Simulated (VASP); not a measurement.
# Zn6GaO8 (a cell with a defect) in VASP: a series of runs

Runs on Zn6GaO8 (a cell with a defect). Level: PBE. Tasks: single point.

Everything below comes from runs of VASP 6.6.1. Logs are shortened: lines on timing, memory, paths and dates and some standing lists are left out, and cuts for length are marked.

## (1) The cell of the first run

The cell holds a defect, 15 atoms: a = 6.410 Å, b = 5.551 Å, c = 5.122 Å, α = 90.00°, β = 90.00°, γ = 90.00°.

## (2) Single point, PBE

INCAR reads:

```
PREC = Accurate
ENCUT = 520
EDIFF = 1E-6
ISMEAR = -1
SIGMA = 0.05
LREAL = Auto
LASPH = T
NELM = 100
ALGO = Normal
ISIF = 2
LWAVE = F
LCHARG = F
GGA = PE
NELECT = 132.0
NBANDS = 80
```

KPOINTS reads:

```
Automatic mesh
0
Gamma
  2 2 2
```

POSCAR reads:

```
Zn6GaO8
1.0
   -3.2049000000     -5.5510500000      0.0000000000
    4.8073500000     -2.7755250000      0.0000000000
    0.0000000000      0.0000000000      5.1216000000
Zn O Ga
6 8 1
Direct
    0.5437598991      0.3229852415      0.0007472274
    0.4704905908      0.6854109425      0.4866127773
    0.2644445418      0.8050113497     -0.0239632146
   -0.0121980348      0.6843569780      0.5172863949
    0.7703731899      0.8199432195      0.0098623477
    0.7132154875      0.1804988852      0.5215053889
    0.4534066158      0.3471985320      0.3704496642
    0.5213052206      0.6548597671      0.8704959388
    0.2177097694      0.8721572259      0.3613161903
    0.2798040634      0.1537895187      0.9111484692
   -0.0554484096      0.3650818834      0.3784746954
    0.0114154570      0.6505231361      0.8878701968
    0.7304089843      0.8486535729      0.3877458216
    0.7807366728      0.1496173490      0.8902458216
    0.1623471316      0.2142135110      0.2334910965
```

Potentials or basis: VASP PAW PBE potentials, release 64 (Zn, O, Ga_d).

On the command line:

```bash
> cat potpaw_PBE.64/Zn/POTCAR potpaw_PBE.64/O/POTCAR potpaw_PBE.64/Ga_d/POTCAR > POTCAR
> mpirun -np 1 vasp_std > vasp.out
```

OUTCAR:

```text
PREC = Accurate
   ENCUT = 520
   EDIFF = 1E-6
   ISMEAR = -1
   LREAL = Auto
   LASPH = T
   NELM = 100
   ISIF = 2
   GGA = PE
   NELECT = 132.0

 ion  position               nearest neighbor table
   1  0.544  0.323  0.001-  14 1.89   8 1.96   7 1.98  10 1.99  15 2.79   6 2.80   6 2.99
   2  0.470  0.685  0.487-  13 1.96   7 1.97   8 2.00   9 2.03   3 2.91   3 3.00
   3  0.264  0.805  0.976-  12 1.89   8 1.92  10 1.97   9 2.03  15 2.71   2 2.91   2 3.00   4 3.02

   4  0.988  0.684  0.517-  12 1.91  11 1.93   9 1.97  13 2.00   5 2.98   3 3.02   5 3.04
   5  0.770  0.820  0.010-  12 1.91  14 1.93  13 1.96   8 1.97   4 2.98   4 3.04
   6  0.713  0.180  0.522-  14 1.95  11 1.95  13 1.97   7 2.06   1 2.80   1 2.99
   7  0.453  0.347  0.370-   2 1.97   1 1.98   6 2.06  15 2.13
   8  0.521  0.655  0.870-   3 1.92   1 1.96   5 1.97   2 2.00
   9  0.218  0.872  0.361-   4 1.97   2 2.03   3 2.03  15 2.04
  10  0.280  0.154  0.911-  15 1.85   3 1.97   1 1.99
  11  0.945  0.365  0.378-  15 1.79   4 1.93   6 1.95
  12  0.011  0.651  0.888-   3 1.89   4 1.91   5 1.91
  13  0.730  0.849  0.388-   5 1.96   2 1.96   6 1.97   4 2.00
  14  0.781  0.150  0.890-   1 1.89   5 1.93   6 1.95
  15  0.162  0.214  0.233-  11 1.79  10 1.85   9 2.04   7 2.13   3 2.71   1 2.79

  LATTYP: Found a simple orthorhombic cell.
 ALAT       =     5.1216000000
 B/A-ratio  =     1.0838506960
 C/A-ratio  =     1.2515230236

  Lattice vectors:

 A1 = (   0.0000000000,   0.0000000000,  -5.1216000000)
 A2 = (   4.8073500000,  -2.7755250000,   0.0000000000)
 A3 = (  -3.2049000000,  -5.5510500000,   0.0000000000)

Analysis of symmetry for initial positions (statically):
=====================================================================
 Subroutine PRICEL returns:
 Original cell was already a primitive cell.

 Routine SETGRP: Setting up the symmetry group for a
 simple orthorhombic supercell.

 Subroutine GETGRP returns: Found  1 space group operations
 (whereof  1 operations were pure point group operations)
 out of a pool of  8 trial point group operations.

The static configuration has the point symmetry C_1 .

Analysis of symmetry for dynamics (positions and initial velocities):
=====================================================================
 Subroutine PRICEL returns:
 Original cell was already a primitive cell.

 Routine SETGRP: Setting up the symmetry group for a
 simple orthorhombic supercell.

 Subroutine GETGRP returns: Found  1 space group operations
 (whereof  1 operations were pure point group operations)
 out of a pool of  8 trial point group operations.

The dynamic configuration has the point symmetry C_1 .

 Subroutine INISYM returns: Found  1 space group operations
 (whereof  1 operations are pure point group operations),
 and found     1 'primitive' translations

----------------------------------------------------------------------------------------

                                     Primitive cell

  volume of cell :     182.2323

  direct lattice vectors                    reciprocal lattice vectors
    -3.204900000 -5.551050000  0.000000000    -0.078005554 -0.135109574  0.000000000
     4.807350000 -2.775525000  0.000000000     0.156011108 -0.090073049  0.000000000
     0.000000000  0.000000000  5.121600000     0.000000000  0.000000000  0.195251484

  length of vectors
     6.409800318  5.551049725  5.121600000     0.156011100  0.180146107  0.195251484

  position of ions in fractional coordinates (direct lattice)
     0.543759899  0.322985241  0.000747227
     0.470490591  0.685410942  0.486612777
     0.264444542  0.805011350  0.976036785
     0.987801965  0.684356978  0.517286395
     0.770373190  0.819943219  0.009862348
     0.713215488  0.180498885  0.521505389
     0.453406616  0.347198532  0.370449664
     0.521305221  0.654859767  0.870495939
     0.217709769  0.872157226  0.361316190
     0.279804063  0.153789519  0.911148469
     0.944551590  0.365081883  0.378474695
     0.011415457  0.650523136  0.887870197
     0.730408984  0.848653573  0.387745822
     0.780736673  0.149617349  0.890245822
     0.162347132  0.214213511  0.233491097

  ion indices of the primitive-cell ions
   primitive index   ion index
                 1           1
                 2           2
                 3           3
                 4           4
                 5           5
                 6           6
                 7           7
                 8           8
                 9           9
                10          10
                11          11
                12          12
                13          13
                14          14
                15          15

----------------------------------------------------------------------------------------

 KPOINTS: Automatic mesh

Automatic generation of k-mesh.
 Grid dimensions read from file:
 generate k-points for:    2    2    2

 Generating k-lattice:

  Cartesian coordinates                     Fractional coordinates (reciprocal lattice)
    -0.039002777 -0.067554787  0.000000000     0.500000000  0.000000000  0.000000000
     0.078005554 -0.045036525  0.000000000     0.000000000  0.500000000  0.000000000
     0.000000000  0.000000000  0.097625742     0.000000000  0.000000000  0.500000000

  Length of vectors
     0.078005550  0.090073054  0.097625742

  Shift w.r.t. Gamma in fractional coordinates (k-lattice)
     0.000000000  0.000000000  0.000000000

 Subroutine IBZKPT returns following result:
 ===========================================

 Found      8 irreducible k-points:

 Following reciprocal coordinates:
            Coordinates               Weight
  0.000000  0.000000  0.000000      1.000000
  0.500000  0.000000  0.000000      1.000000
 -0.000000  0.500000  0.000000      1.000000
  0.500000  0.500000  0.000000      1.000000
  0.000000  0.000000  0.500000      1.000000
  0.500000  0.000000  0.500000      1.000000
 -0.000000  0.500000  0.500000      1.000000
  0.500000  0.500000  0.500000      1.000000
   k-points           NKPTS =      8   k-points in BZ     NKDIM =      8   number of bands    NBANDS=     80
   number of dos      NEDOS =    301   number of ions     NIONS =     15
   total plane-waves  NPLWV =  80640
   dimension x,y,z NGX =    48 NGY =   42 NGZ =   40
   dimension x,y,z NGXF=    96 NGYF=   84 NGZF=   80
   ions per type =               6   8   1
   NGX,Y,Z   is equivalent  to a cutoff of  12.45, 12.58, 12.98 a.u.
   NGXF,Y,Z  is equivalent  to a cutoff of  24.90, 25.16, 25.97 a.u.
 SYSTEM =  unknown system
   PREC   = accura    normal or accurate (medium, high low for compatibility)
   ISTART =      0    job   : 0-new  1-cont  2-samecut
   ICHARG =      2    charge: 1-file 2-atom 10-const
   ISPIN  =      1    spin polarized calculation?
   LNONCOLLINEAR =      F non collinear calculations
   LSORBIT =      F    spin-orbit coupling
   LASPH  =      T    aspherical Exc in radial PAW
   ENCUT  =  520.0 eV  38.22 Ry    6.18 a.u.  11.92 10.32  9.52*2*pi/ulx,y,z
   NELM   =    100;   NELMIN=  2; NELMDL= -5     # of ELM steps
   EDIFF  = 0.1E-05   stopping-criterion for ELM
   LREAL  =      T    real-space projection
   EDIFFG = 0.1E-04   stopping-criterion for IOM
   NSW    =      0    number of steps for IOM
   IBRION =     -1    ionic relax: 0-MD 1-quasi-New 2-CG
   NFREE  =      0    steps in history (QN), initial steepest desc. (CG)
   ISIF   =      2    stress and relaxation
   ISYM   =      2    0-nonsym 1-usesym 2-fastsym
   POTIM  = 0.5000    time-step for ionic-motion
   TEBEG  =    0.0;   TEEND  =   0.0 temperature during run
   PSTRESS=    0.0 pullay stress
   NELECT =     132.0000    total number of electrons
   NUPDOWN=      -1.0000    fix difference up-down
   EMIN   =  10.00;   EMAX   =-10.00  energy-range for DOS
   EFERMI =   0.00;   METHOD = LEGACY
   ISMEAR =    -1;   SIGMA  =   0.05  broadening in eV -4-tet -1-fermi 0-gaus
   EFERMI_NEDOS =   21; number of points for ismear=-14 and -15
   IALGO  =     38    algorithm
   IMIX   =      4    mixing-type and parameters
     AMIX     =   0.40;   BMIX     =  1.00
     AMIX_MAG =   1.60;   BMIX_MAG =  1.00
  volume/ion in A,a.u.               =      12.15        81.98
  Fermi-wavevector in a.u.,A,eV,Ry     =   1.470250  2.778369 29.410812  2.161634
  Thomas-Fermi vector in A             =   2.585529
   LORBIT       =      0    0 simple, 1 ext, 2 COOP (PROOUT), +10 PAW based schemes
   GGA     = PE    functional components
   LHFCALC =     F    Hartree Fock is set to
   AEXX    =    0.0000 exact exchange contribution
   IVDW    =     0    specifies the selected vdW correction
   LEPSILON=     F    determine dielectric tensor
   LRPA    =     F    only Hartree local field effects (RPA)
 non-spin polarized calculation
  energy-cutoff  :      520.00
  volume of cell :      182.23
 maximum number of plane-waves:      4924
 NGX is ok and might be reduce to    48

 number of electron     131.9999979 magnetization

 Free energy of the ion-electron system (eV)
  ---------------------------------------------------
  ext. energy  EPLUGINS =         0.00000000
  ---------------------------------------------------
  free energy    TOTEN  =       -68.60862803 eV

  energy without entropy =      -68.53927502  energy(sigma->0) =      -68.57395153

 E-fermi :   0.6331     XC(G=0): -10.6248

 val. band max:        0.6187552591   @ k =  -0.0000   0.5000   0.0000
 cond. band min:       0.6548495659   @ k =   0.5000   0.0000   0.0000
 fundamental gap:      0.0360943067
 Fermi energy:         0.6330699257

 k-point     1 :       0.0000    0.0000    0.0000
  band No.  band energies     occupation
      1     -17.2079      2.00000
      2     -16.7025      2.00000
      3     -16.4784      2.00000
      4     -16.3682      2.00000
      5     -16.2519      2.00000
      6     -16.1636      2.00000
[... 70 lines left out ...]
     77       9.7125      0.00000
     78       9.9749      0.00000

 k-point     2 :       0.5000    0.0000    0.0000
  band No.  band energies     occupation
      1     -17.0018      2.00000
      2     -16.9579      2.00000
      3     -16.4427      2.00000
      4     -16.3887      2.00000
      5     -16.2394      2.00000
      6     -16.1235      2.00000
[... 70 lines left out ...]
     77       9.4315      0.00000
     78       9.6766      0.00000
[... 403 lines left out ...]
     77       9.4224      0.00000
     78       9.6972      0.00000

 k-point     8 :       0.5000    0.5000    0.5000
  band No.  band energies     occupation
      1     -16.7935      2.00000
      2     -16.7202      2.00000
      3     -16.4984      2.00000
      4     -16.4461      2.00000
      5     -16.2889      2.00000
      6     -16.2298      2.00000
[... 70 lines left out ...]
     77       9.6953      0.00000
     78      10.2917      0.00000
 [bands above 78 left out]

------------------------ aborting loop because EDIFF is reached ----------------------------------------

  FORCE on cell =-STRESS in cart. coord.  units (eV):
  Direction    XX          YY          ZZ          XY          YZ          ZX
  --------------------------------------------------------------------------------------
  -------------------------------------------------------------------------------------
  Total       -4.3600728     -2.8644312      0.8848524     -1.7743079      2.2395109      4.4414276
  in kB      -38.3335509    -25.1839419      7.7795800    -15.5996295     19.6896727     39.0488185
  external PRESSURE =     -18.5793043 kB  Pullay stress =       0.0000000 kB

 VOLUME and BASIS-vectors are now :
 -----------------------------------------------------------------------------
  energy-cutoff  :      520.00
  volume of cell :      182.23
      direct lattice vectors                 reciprocal lattice vectors
    -3.204900000 -5.551050000  0.000000000    -0.078005554 -0.135109574  0.000000000
     4.807350000 -2.775525000  0.000000000     0.156011108 -0.090073049  0.000000000
     0.000000000  0.000000000  5.121600000     0.000000000  0.000000000  0.195251484

 POSITION                                       TOTAL-FORCE (eV/Angst)
 -----------------------------------------------------------------------------------
     -0.18999     -3.91489      0.00383         0.079999      0.012898     -0.135424
      1.78713     -4.51409      2.49224         0.014374     -0.001450     -0.017232
      3.02245     -3.70227      4.99887         0.040080      0.025664     -0.122639
      0.12414     -7.38279      2.64933         0.005529      0.085108     -0.088607
      1.47278     -6.55215      0.05051         0.048797     -0.020329     -0.044428
     -1.41806     -4.46007      2.67094         0.010090      0.007127     -0.151034
      0.21598     -3.48054      1.89730         0.103469      0.336858     -0.068363
      1.47741     -4.71137      4.45833         0.031001     -0.016451     -0.015622
      3.49503     -3.62921      1.85052         0.135783     -0.046154      0.018389
     -0.15742     -1.98005      4.66654         0.133279      0.072481      0.054431
     -1.27212     -6.25655      1.93840        -0.000533      0.018770     -0.237793
      3.09071     -1.86891      4.54732         0.065854      0.050791     -0.081849
      1.73889     -6.41000      1.98588         0.016632      0.029076     -0.074264
     -1.78292     -4.74918      4.55948         0.071075      0.139354     -0.195376
      0.50949     -1.49575      1.19585        -0.755429     -0.693742      1.159812
 -----------------------------------------------------------------------------------
    total drift:                                0.001166      0.000846      0.001264

  FREE ENERGIE OF THE ION-ELECTRON SYSTEM (eV)
  ---------------------------------------------------
  free  energy   TOTEN  =       -68.6086280345 eV

  energy  without entropy=      -68.5392750171  energy(sigma->0) =      -68.57395153
```

Wall time 2.3 min (1 thread of Intel Xeon 6975P-C (Granite Rapids), shared host); peak memory 0.3 GiB.

Results:

| Quantity | Value |
| --- | --- |
| Free energy | -68.6086 eV |
| Largest force | 1.548 eV/Å |

Forces on the atoms (eV/Å):
```
Zn   0.080  0.013 -0.135
Zn   0.014 -0.001 -0.017
Zn   0.040  0.026 -0.123
Zn   0.006  0.085 -0.089
Zn   0.049 -0.020 -0.044
Zn   0.010  0.007 -0.151
O    0.103  0.337 -0.068
O    0.031 -0.016 -0.016
O    0.136 -0.046  0.018
O    0.133  0.072  0.054
O   -0.001  0.019 -0.238
O    0.066  0.051 -0.082
O    0.017  0.029 -0.074
O    0.071  0.139 -0.195
Ga  -0.755 -0.694  1.160
```

Levels at points of the mesh, in eV from the Fermi level:
| k point | band 63 | band 64 | band 65 | band 66 | band 67 | band 68 | band 69 | band 70 |
| --- | --- | --- | --- | --- | --- | --- | --- | --- |
| (0.00, 0.00, 0.00) | -0.38 | -0.23 | 0.16 | 0.29 | 0.31 | 1.75 | 5.78 | 6.32 |
| (0.50, 0.00, 0.00) | -0.58 | -0.21 | -0.05 | 0.02 | 0.19 | 3.60 | 3.94 | 6.79 |
| (0.00, 0.50, 0.00) | -0.37 | -0.24 | -0.15 | -0.01 | 0.03 | 3.92 | 4.00 | 6.09 |
| (0.50, 0.50, 0.00) | -0.39 | -0.31 | -0.27 | -0.17 | -0.02 | 4.70 | 5.01 | 5.24 |
| (0.00, 0.00, 0.50) | -0.51 | -0.29 | -0.22 | 0.03 | 0.11 | 3.78 | 4.55 | 5.70 |
| (0.50, 0.00, 0.50) | -0.53 | -0.50 | -0.36 | -0.31 | -0.21 | 4.71 | 5.24 | 5.48 |
| (0.00, 0.50, 0.50) | -0.54 | -0.53 | -0.47 | -0.38 | -0.15 | 4.79 | 4.96 | 5.42 |
| (0.50, 0.50, 0.50) | -0.74 | -0.56 | -0.51 | -0.48 | -0.32 | 5.33 | 5.57 | 5.95 |

Caveat: the k points lie up to 0.61 Å⁻¹ apart, too coarse for converged energies and pressures of a metal; the cell carries a net charge on a neutralising background, which shifts energy and pressure; the cell is charged against a uniform background, so pressure and absolute levels hang on convention.

## (3) Single point, PBE

INCAR reads:

```
SYSTEM = Zn6GaO8
  ALGO = Normal
  EDIFF = 1E-7
  ENCUT = 520
  GGA = PE
  ISIF = 2
  ISMEAR = -1
  LASPH = .TRUE.
  LCHARG = .FALSE.
  LREAL = Auto
  LWAVE = .FALSE.
  NBANDS = 80
  NELECT = 132.0
  NELM = 80
  PREC = Accurate
  SIGMA = 0.05
```

KPOINTS reads:

```
k-points
0
G
  2 2 2
  0 0 0
```

POSCAR reads:

```
Zn6GaO8
1.0
   -3.2049000000     -5.5510500000      0.0000000000
    4.8073500000     -2.7755250000      0.0000000000
    0.0000000000      0.0000000000      5.1216000000
Zn O Ga
6 8 1
Direct
    0.5436821089      0.3223276422      0.0056576070
    0.4683264055      0.6858600470      0.4837043112
    0.2662095300      0.8046339299     -0.0199088176
   -0.0098677002      0.6883786301      0.5176640112
    0.7683826041      0.8170647879      0.0090258903
    0.7110856532      0.1820311419      0.5259442362
    0.4676098429      0.3517627769      0.3728606295
    0.5207317184      0.6540410173      0.8669054592
    0.2180804894      0.8673664619      0.3572678460
    0.2834666735      0.1526076408      0.8995858716
   -0.0562712131      0.3670488708      0.3871956029
    0.0126563315      0.6453312692      0.8907265308
    0.7303603313      0.8504864064      0.3890354577
    0.7907738838      0.1522496220      0.8992293424
    0.1111015277      0.2328686878      0.1591725242
```

Potentials or basis: VASP PAW PBE potentials, release 64 (Zn, O, Ga_d).

On the command line:

```bash
> cat potpaw_PBE.64/Zn/POTCAR potpaw_PBE.64/O/POTCAR potpaw_PBE.64/Ga_d/POTCAR > POTCAR
> mpirun -np 1 vasp_std > vasp.out
```

It took 2.4 min on 1 thread of Intel Xeon 6975P-C (Granite Rapids), shared host; peak memory 0.3 GiB.

The run converged. Its results:

```yaml
Free_energy: -67.9971 eV
Largest_force: 0.094 eV/Å
```

Forces on the atoms (eV/Å):
```
Zn   0.022  0.006 -0.013
Zn   0.017  0.004  0.006
Zn  -0.019 -0.018  0.000
Zn   0.010  0.000 -0.008
Zn  -0.014  0.019  0.007
Zn   0.007  0.013  0.011
O   -0.012  0.054  0.024
O   -0.022 -0.013 -0.014
O    0.060 -0.033 -0.001
O    0.009 -0.027 -0.077
O   -0.005 -0.013 -0.006
O   -0.057  0.056  0.028
O    0.003 -0.006  0.009
O   -0.019 -0.091  0.013
Ga   0.018  0.048  0.019
```

Levels at points of the mesh, in eV from the Fermi level:
```csv
k point,band 63,band 64,band 65,band 66,band 67,band 68,band 69,band 70
"(0.00, 0.00, 0.00)",-0.29,-0.20,0.16,0.26,0.32,1.66,5.56,6.06
"(0.50, 0.00, 0.00)",-0.57,-0.14,-0.04,0.00,0.15,3.58,3.73,6.50
"(0.00, 0.50, 0.00)",-0.31,-0.19,-0.14,-0.01,0.02,3.71,3.91,5.92
"(0.50, 0.50, 0.00)",-0.39,-0.33,-0.28,-0.14,-0.01,4.45,4.80,5.13
"(0.00, 0.00, 0.50)",-0.49,-0.15,-0.06,0.01,0.04,3.71,4.42,5.27
"(0.50, 0.00, 0.50)",-0.47,-0.42,-0.37,-0.31,-0.20,4.42,5.24,5.47
"(0.00, 0.50, 0.50)",-0.51,-0.49,-0.46,-0.34,-0.21,4.31,4.81,5.35
"(0.50, 0.50, 0.50)",-0.62,-0.52,-0.49,-0.46,-0.37,4.74,5.43,5.89
```

Caveat: the k points lie up to 0.61 Å⁻¹ apart, too coarse for converged energies and pressures of a metal; the cell carries a net charge on a neutralising background, which shifts energy and pressure; the cell is charged against a uniform background, so pressure and absolute levels hang on convention.
